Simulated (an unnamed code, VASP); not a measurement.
# MnSi: VASP beside the unnamed code

```
CELL_PARAMETERS angstrom
4.51735 0.00000 0.00000
0.00000 4.51735 0.00000
0.00000 0.00000 4.51735
ATOMIC_POSITIONS crystal
Mn 0.13647 0.13647 0.13647
Mn 0.36353 0.86353 0.63647
Mn 0.63647 0.36353 0.86353
Mn 0.86353 0.63647 0.36353
Si 0.84539 0.84539 0.84539
Si 0.65461 0.15461 0.34539
Si 0.34539 0.65461 0.15461
Si 0.15461 0.34539 0.65461
```

Alike in both runs: functional PBE; k mesh 4 × 4 × 4; occupations gaussian, width 0.1 eV; collinear spin.

The unnamed code relaxed the structure, and its values are those at the end. VASP's run is a single point on that final structure, the one shown.

|  | VASP | unnamed code |
| --- | --- | --- |
| version | VASP 6.6.1 | unnamed code |
| potentials or method | VASP PAW PBE potentials, release 64 (Mn_pv, Si) | scalar-relativistic, plane waves, PAW |
| plane-wave cutoff (eV) | 520 | 420 |
| valence electrons in the cell | 68 | 76 |

```tsv
	VASP	unnamed code	unnamed code less VASP
gap on the k mesh at the Fermi level (eV)	none	none	-
pressure (GPa)	0.1	0.1	+0.05
rms of the force components (eV/Å)	0.007	0.003	-0.0043
net moment per atom (μB)	0.50	0.50	0.000
size of the moment on the site where the two differ most (μB)	1.05	1.00	-0.052
```

Site moments also hang on the region over which each program counts them. A gap of «none» marks a metal or a gap that the smearing closes. VASP's potentials hold 68 valence electrons a cell and the unnamed code's 76, so a difference there can come from the potentials and not from the codes.

Time and hardware:

- unnamed code: 21 s of wall time on 1 thread of an Intel Xeon 6975P-C (Granite Rapids), started by `dft run input.yaml --threads 1 --pin off --max-ram 2560MiB --backend cpu --events-out ev --progress --plain --runs-dir out`.

Each run was timed once on a host shared with other jobs, which can slow it. The unnamed code's time covers its whole relaxation, of 4 steps. The unnamed code was a development build. These times show the scale of the cost.
